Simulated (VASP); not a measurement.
# W2C3: single point with r2SCAN

The system is W2C3.

```
W C
1.0
     2.85096   -3.13071    0.00000
     2.85096    3.13071    0.00000
     0.00000    0.00000    2.99389
W C
2 3
Direct
  0.50000 0.00000 0.50000
  0.00000 0.50000 0.50000
  0.61410 0.38590 0.00000
  0.38590 0.61410 0.00000
  0.00000 0.00000 0.50000
```

```
Program                : VASP 6.6.1
Task                   : single point
Functional             : r2SCAN
Potentials or basis    : VASP PAW PBE potentials, release 64 (W_sv, C)
Cutoff                 : 660 eV
k mesh                 : 8 × 8 × 10
Occupations            : gaussian, width 0.1 eV
Spin                   : no spin polarisation
Dipole correction      : no
Further INCAR settings : ALGO = Normal; EDIFF = 1e-06; NBANDS = 28
```

- Pressure: -2.4 GPa
- Largest force: 0.016 eV/Å
- Band gap on the k mesh: zero (bands 20 and 21 overlap by 2.57 eV)

Forces in eV/Å, atoms in the order of the input:
```
W    0.000  0.000  0.000
W    0.000  0.000  0.000
C    0.000  0.016  0.000
C    0.000 -0.016  0.000
C    0.000  0.000  0.000
```

Stress tensor (GPa, compression positive):
```
-4.53  0.00  0.00
 0.00 -1.90  0.00
 0.00  0.00 -0.89
```

Levels at points of the mesh, in eV from the Fermi level:
```tsv
k point	band 18	band 19	band 20	band 21	band 22	band 23
(0.00, 0.00, 0.00)	-1.25	-1.11	-0.91	0.58	1.41	1.52
(0.50, 0.00, 0.00)	-1.53	-1.08	-0.65	0.62	1.06	1.32
(0.50, 0.50, 0.00)	-2.17	-1.20	2.13	2.34	2.46	2.77
(0.00, 0.00, 0.50)	-1.09	-1.01	-0.75	0.38	1.28	1.98
(0.50, 0.00, 0.50)	-2.79	-1.84	-0.39	-0.16	2.76	3.44
(0.50, 0.50, 0.50)	-3.51	-3.12	-0.34	0.76	2.98	4.14
```

Wall time 12 min on 1 thread of Oxide Virtual Turin-like Processor (shared host), peak memory 0.31 GiB.

Caveat: the PAW data sets were made with another functional, which shifts forces and pressure a little; spin-orbit coupling is left out, which moves the levels of the heavy elements.
